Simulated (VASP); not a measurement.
Write the native input for VASP 6.6.1 that does the following.

```yaml
Task: single point
Functional: PBEsol
Potentials_or_basis: VASP PAW PBE potentials, release 64 (O, Te, Na_pv)
Cutoff: 520 eV
k_mesh: 10 × 10 × 5
Occupations: fermi-dirac, width 0.1 eV
Spin: no spin polarisation
Dipole_correction: no
Further_INCAR_settings: ALGO = Normal; EDIFF = 1e-07; NBANDS = 24
```

The structure of Na2TeO2 lies in POSCAR:

```
Na2TeO2
1.0
    3.8467020000      0.0000000000      0.0000000000
   -1.9233510000      3.3313460000      0.0000000000
    0.0000000000      0.0000000000      6.7463620000
O Te Na
2 1 2
Direct
    0.3333000000      0.6667000000      0.6200000000
    0.6667000000      0.3333000000      0.3800000000
    0.0000000000      0.0000000000      0.0000000000
    0.3333000000      0.6667000000      0.2900000000
    0.6667000000      0.3333000000      0.7100000000
```

One way to write it, as run:

INCAR

```
SYSTEM = Na2TeO2
PREC = Accurate ; ENCUT = 520
EDIFF = 1E-7 ; ISMEAR = -1
SIGMA = 0.1 ; LREAL = .False.
LASPH = .True. ; NELM = 80
ALGO = Normal ; ISIF = 2
LWAVE = .False. ; LCHARG = .False.
GGA = PS ; NBANDS = 24
```

KPOINTS

```
Automatic mesh
0
Gamma
  10 10 5
  0 0 0
```

Potentials or basis: VASP PAW PBE potentials, release 64 (O, Te, Na_pv).

Launch:

```console
$ cat potpaw_PBE.64/O/POTCAR potpaw_PBE.64/Te/POTCAR potpaw_PBE.64/Na_pv/POTCAR > POTCAR
$ mpirun -np 1 vasp_std > vasp.out
```

It gave:

```json
{
 "Pressure": "0.1 GPa",
 "Largest force": "1.238 eV/Å",
 "Band gap on the k mesh": "zero (bands 16 and 17 overlap by 0.71 eV)"
}
```

Caveat: the PAW data sets were made with another functional, which shifts forces and pressure a little; spin-orbit coupling is left out, which moves the levels of the heavy elements.

Wall time 5.7 min on 1 thread of Intel(R) Xeon(R) Platinum 8488C (Sapphire Rapids), on a shared host, peak memory 0.39 GiB.
